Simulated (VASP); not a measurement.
# WSe2 in VASP: single point with PBEsol+D3(BJ)

Aim: the single point of WSe2 with PBEsol+D3(BJ).

All numbers are computed with VASP 6.6.1; they aren't measurements. Logs are shortened: lines on timing, memory, paths and dates and some standing lists are left out, and cuts for length are marked.

## (1) The cell of the first run

The cell holds a slab with vacuum, 3 atoms: a = 3.240 Å, b = 3.240 Å, c = 27.805 Å, α = 90.00°, β = 90.00°, γ = 120.00°.

## (2) Single point, PBEsol+D3(BJ)

INCAR

```
  ALGO = Normal
  DIPOL = 0.5 0.5 0.675
  EDIFF = 1E-6
  ENCUT = 400
  GGA = PS
  GGA_COMPAT = False
  IDIPOL = 3
  ISIF = 2
  ISMEAR = 0
  IVDW = 12
  LASPH = True
  LCHARG = False
  LDIPOL = True
  LREAL = False
  LWAVE = False
  NBANDS = 20
  NELM = 120
  NELMDL = -8
  PREC = Accurate
  SIGMA = 0.04
```

KPOINTS

```
k-points
0
Gamma
  12 12 1
```

POSCAR

```
WSe2
1.0
    3.2404358845      0.0000000000      0.0000000000
   -1.6202179422      2.8062997953      0.0000000000
    0.0000000000      0.0000000000     27.8047234348
Se W
2 1
Direct
    0.3333333333      0.6666666667      0.6134851830
    0.3333333333      0.6666666667      0.7352796620
    1.0000000000      0.0000000000      0.6749858006
```

Potentials or basis: VASP PAW PBE potentials, release 64 (Se, W_sv).

On the command line:

```bash
> cat potpaw_PBE.64/Se/POTCAR potpaw_PBE.64/W_sv/POTCAR > POTCAR
> mpirun -np 1 vasp_std > vasp.out
```

OUTCAR:

```text
EDIFF = 1E-6
   ENCUT = 400
   GGA = PS
   ISIF = 2
   ISMEAR = 0
   IVDW = 12
   LASPH = True
   LREAL = False
   NELM = 120
   NELMDL = -8
   PREC = Accurate
 IVDW          = 12

 ion  position               nearest neighbor table
   1  0.333  0.667  0.613-   3 2.53   3 2.53   3 2.53
   2  0.333  0.667  0.735-   3 2.51   3 2.51   3 2.51
   3  0.000  0.000  0.675-   2 2.51   2 2.51   2 2.51   1 2.53   1 2.53   1 2.53

  LATTYP: Found a hexagonal cell.
 ALAT       =     3.2404358845
 C/A-ratio  =     8.5805504030

  Lattice vectors:

 A1 = (   3.2404358845,   0.0000000000,   0.0000000000)
 A2 = (  -1.6202179422,   2.8062997953,   0.0000000000)
 A3 = (   0.0000000000,   0.0000000000,  27.8047234348)

Analysis of symmetry for initial positions (statically):
=====================================================================
 Subroutine PRICEL returns:
 Original cell was already a primitive cell.

 Routine SETGRP: Setting up the symmetry group for a
 hexagonal supercell.

 Subroutine GETGRP returns: Found  6 space group operations
 (whereof  6 operations were pure point group operations)
 out of a pool of 24 trial point group operations.

The static configuration has the point symmetry C_3v.

Analysis of symmetry for dynamics (positions and initial velocities):
=====================================================================
 Subroutine PRICEL returns:
 Original cell was already a primitive cell.

 Routine SETGRP: Setting up the symmetry group for a
 hexagonal supercell.

 Subroutine GETGRP returns: Found  6 space group operations
 (whereof  6 operations were pure point group operations)
 out of a pool of 24 trial point group operations.

The dynamic configuration has the point symmetry C_3v.

 Subroutine INISYM returns: Found  6 space group operations
 (whereof  6 operations are pure point group operations),
 and found     1 'primitive' translations

----------------------------------------------------------------------------------------

                                     Primitive cell

  volume of cell :     252.8460

  direct lattice vectors                    reciprocal lattice vectors
     3.240435885  0.000000000  0.000000000     0.308600459  0.178170558  0.000000000
    -1.620217942  2.806299795  0.000000000     0.000000000  0.356341116  0.000000000
     0.000000000  0.000000000 27.804723435     0.000000000  0.000000000  0.035965112

  length of vectors
     3.240435885  3.240435884 27.804723435     0.356341116  0.356341116  0.035965112

  position of ions in fractional coordinates (direct lattice)
     0.333333333  0.666666667  0.613485183
     0.333333333  0.666666667  0.735279662
     0.000000000  0.000000000  0.674985801

  ion indices of the primitive-cell ions
   primitive index   ion index
                 1           1
                 2           2
                 3           3

----------------------------------------------------------------------------------------

 KPOINTS: k-points

Automatic generation of k-mesh.
 Grid dimensions read from file:
 generate k-points for:   12   12    1

 Generating k-lattice:

  Cartesian coordinates                     Fractional coordinates (reciprocal lattice)
     0.025716705  0.014847546  0.000000000     0.083333333 -0.000000000  0.000000000
     0.000000000  0.029695093  0.000000000     0.000000000  0.083333333  0.000000000
     0.000000000  0.000000000  0.035965112     0.000000000  0.000000000  1.000000000

  Length of vectors
     0.029695093  0.029695093  0.035965112

  Shift w.r.t. Gamma in fractional coordinates (k-lattice)
     0.000000000  0.000000000  0.000000000

 Subroutine IBZKPT returns following result:
 ===========================================

 Found     19 irreducible k-points:

 Following reciprocal coordinates:
            Coordinates               Weight
  0.000000  0.000000  0.000000      1.000000
  0.083333  0.000000  0.000000      6.000000
  0.166667  0.000000  0.000000      6.000000
  0.250000 -0.000000  0.000000      6.000000
  0.333333 -0.000000  0.000000      6.000000
  0.416667  0.000000  0.000000      6.000000
[... 11 lines left out ...]
  0.333333  0.250000  0.000000     12.000000
  0.333333  0.333333  0.000000      2.000000
   k-points           NKPTS =     19   k-points in BZ     NKDIM =     19   number of bands    NBANDS=     20
   number of dos      NEDOS =    301   number of ions     NIONS =      3
   total plane-waves  NPLWV = 110592
   dimension x,y,z NGX =    24 NGY =   24 NGZ =  192
   dimension x,y,z NGXF=    48 NGYF=   48 NGZF=  384
   ions per type =               2   1
   NGX,Y,Z   is equivalent  to a cutoff of  12.31, 12.31, 11.48 a.u.
   NGXF,Y,Z  is equivalent  to a cutoff of  24.63, 24.63, 22.96 a.u.
 SYSTEM =  unknown system
   PREC   = accura    normal or accurate (medium, high low for compatibility)
   ISTART =      0    job   : 0-new  1-cont  2-samecut
   ICHARG =      2    charge: 1-file 2-atom 10-const
   ISPIN  =      1    spin polarized calculation?
   LNONCOLLINEAR =      F non collinear calculations
   LSORBIT =      F    spin-orbit coupling
   LASPH  =      T    aspherical Exc in radial PAW
   ENCUT  =  400.0 eV  29.40 Ry    5.42 a.u.   5.28  5.28 45.34*2*pi/ulx,y,z
   NELM   =    120;   NELMIN=  2; NELMDL= -8     # of ELM steps
   EDIFF  = 0.1E-05   stopping-criterion for ELM
   LREAL  =      F    real-space projection
   EDIFFG = 0.1E-04   stopping-criterion for IOM
   NSW    =      0    number of steps for IOM
   IBRION =     -1    ionic relax: 0-MD 1-quasi-New 2-CG
   NFREE  =      0    steps in history (QN), initial steepest desc. (CG)
   ISIF   =      2    stress and relaxation
   ISYM   =      2    0-nonsym 1-usesym 2-fastsym
   POTIM  = 0.5000    time-step for ionic-motion
   TEBEG  =    0.0;   TEEND  =   0.0 temperature during run
   PSTRESS=    0.0 pullay stress
   NELECT =      26.0000    total number of electrons
   NUPDOWN=      -1.0000    fix difference up-down
   EMIN   =  10.00;   EMAX   =-10.00  energy-range for DOS
   EFERMI =   0.00;   METHOD = LEGACY
   ISMEAR =     0;   SIGMA  =   0.04  broadening in eV -4-tet -1-fermi 0-gaus
   EFERMI_NEDOS =   21; number of points for ismear=-14 and -15
   IALGO  =     38    algorithm
   IMIX   =      4    mixing-type and parameters
     AMIX     =   0.40;   BMIX     =  1.00
     AMIX_MAG =   1.60;   BMIX_MAG =  1.00
  volume/ion in A,a.u.               =      84.28       568.76
  Fermi-wavevector in a.u.,A,eV,Ry     =   0.766974  1.449371  8.003613  0.588249
  Thomas-Fermi vector in A             =   1.867429
   LORBIT       =      0    0 simple, 1 ext, 2 COOP (PROOUT), +10 PAW based schemes
   GGA     = PS    functional components
   LHFCALC =     F    Hartree Fock is set to
   AEXX    =    0.0000 exact exchange contribution
   IVDW    =    12    specifies the selected vdW correction
   LEPSILON=     F    determine dielectric tensor
   LRPA    =     F    only Hartree local field effects (RPA)
 non-spin polarized calculation
 Gauss-broadening in eV      SIGMA  =   0.04
  energy-cutoff  :      400.00
  volume of cell :      252.85
 maximum number of plane-waves:      4621
 NGX is ok and might be reduce to    24
   NGX = 11   NGY = 11   NGZ = 91

 number of electron      26.0000002 magnetization

 dipolmoment           0.000000      0.000000      0.001467 electrons x Angstroem

 Free energy of the ion-electron system (eV)
  ---------------------------------------------------
  ext. energy  EPLUGINS =         0.00000000
  ---------------------------------------------------
  free energy    TOTEN  =       -23.22076204 eV

  energy without entropy =      -23.22076204  energy(sigma->0) =      -23.22076204

 E-fermi :  -2.2905     XC(G=0):  -2.9548

 val. band max:       -2.4652926827   @ k =   0.3333   0.3333   0.0000
 cond. band min:      -0.8632652337   @ k =   0.1667   0.1667   0.0000
 fundamental gap:      1.6020274490
 Fermi energy:        -2.2904769507

 k-point     1 :       0.0000    0.0000    0.0000
  band No.  band energies     occupation
      1     -76.3910      2.00000
      2     -40.6746      2.00000
      3     -40.4893      2.00000
      4     -40.4893      2.00000
      5     -17.4306      2.00000
      6     -16.1710      2.00000
[... 12 lines left out ...]
     19       2.3155      0.00000
     20       2.6761      0.00000

 k-point     2 :       0.0833    0.0000    0.0000
  band No.  band energies     occupation
      1     -76.3901      2.00000
      2     -40.6710      2.00000
      3     -40.5080      2.00000
      4     -40.4936      2.00000
      5     -17.3188      2.00000
      6     -16.1127      2.00000
[... 12 lines left out ...]
     19       2.4600      0.00000
     20       2.8461      0.00000

 k-point     3 :       0.1667    0.0000    0.0000
  band No.  band energies     occupation
      1     -76.3878      2.00000
      2     -40.6613      2.00000
      3     -40.5588      2.00000
      4     -40.5056      2.00000
      5     -16.9974      2.00000
      6     -15.9452      2.00000
[... 12 lines left out ...]
     19       2.8662      0.00000
     20       3.2594      0.00000

 k-point     4 :       0.2500   -0.0000    0.0000
  band No.  band energies     occupation
      1     -76.3845      2.00000
      2     -40.6480      2.00000
      3     -40.6273      2.00000
      4     -40.5218      2.00000
      5     -16.5111      2.00000
      6     -15.6941      2.00000
[... 314 lines left out ...]
 k-point    18 :       0.3333    0.2500    0.0000
  band No.  band energies     occupation
      1     -76.3769      2.00000
      2     -40.7150      2.00000
      3     -40.6332      2.00000
      4     -40.6163      2.00000
      5     -15.0282      2.00000
      6     -14.9212      2.00000
[... 12 lines left out ...]
     19       4.7350      0.00000
     20       5.9943      0.00000

 k-point    19 :       0.3333    0.3333    0.0000
  band No.  band energies     occupation
      1     -76.3764      2.00000
      2     -40.6931      2.00000
      3     -40.6666      2.00000
      4     -40.6145      2.00000
      5     -14.9369      2.00000
      6     -14.8570      2.00000
[... 12 lines left out ...]
     19       4.1535      0.00000
     20       6.2260      0.00000

------------------------ aborting loop because EDIFF is reached ----------------------------------------

 vacuum level on the upper side and lower side of the slab       (xc-potential included)         0.006        -0.023

 Edisp (eV)   -0.87428

 E8    (eV) :    -0.6098

  FORCE on cell =-STRESS in cart. coord.  units (eV):
  Direction    XX          YY          ZZ          XY          YZ          ZX
  --------------------------------------------------------------------------------------
  -------------------------------------------------------------------------------------
  Total      -0.14699    -0.14699    -0.56885    -0.00000     0.00000    -0.00000
  in kB      -0.93138    -0.93138    -3.60455    -0.00000     0.00000    -0.00000
  external pressure =       -1.82 kB  Pullay stress =        0.00 kB

 VOLUME and BASIS-vectors are now :
 -----------------------------------------------------------------------------
  energy-cutoff  :      400.00
  volume of cell :      252.85
      direct lattice vectors                 reciprocal lattice vectors
     3.240435885  0.000000000  0.000000000     0.308600459  0.178170558  0.000000000
    -1.620217942  2.806299795  0.000000000     0.000000000  0.356341116  0.000000000
     0.000000000  0.000000000 27.804723435     0.000000000  0.000000000  0.035965112

 POSITION                                       TOTAL-FORCE (eV/Angst)
 -----------------------------------------------------------------------------------
     -0.00000      1.87087     17.05779         0.000000      0.000000      0.406638
     -0.00000      1.87087     20.44425        -0.000000     -0.000000      0.093211
      0.00000      0.00000     18.76779         0.000000     -0.000000     -0.499849
 -----------------------------------------------------------------------------------
    total drift:                                0.000000     -0.000000     -0.000402

  FREE ENERGIE OF THE ION-ELECTRON SYSTEM (eV)
  ---------------------------------------------------
  free  energy   TOTEN  =       -24.0950432060 eV

  energy  without entropy=      -24.0950432060  energy(sigma->0) =      -24.09504321

 vacuum level on the upper side and lower side of the slab         2.632         2.603
```

Wall time 1.7 min (1 thread of Intel Xeon 8481C, shared host); peak memory 0.35 GiB.

Results:

```yaml
Free_energy: -24.0950 eV
Largest_force: 0.500 eV/Å
Band_gap_on_the_k_mesh: 1.60 eV (least direct gap 1.84 eV)
Dispersion_energy_per_atom: -0.291 eV
```

Forces on the atoms (eV/Å):
```
Se   0.000  0.000  0.407
Se   0.000  0.000  0.093
W    0.000  0.000 -0.500
```

Caveat: the PAW data sets were made with another functional, which shifts forces and pressure a little; spin-orbit coupling is left out, which moves the levels of the heavy elements.
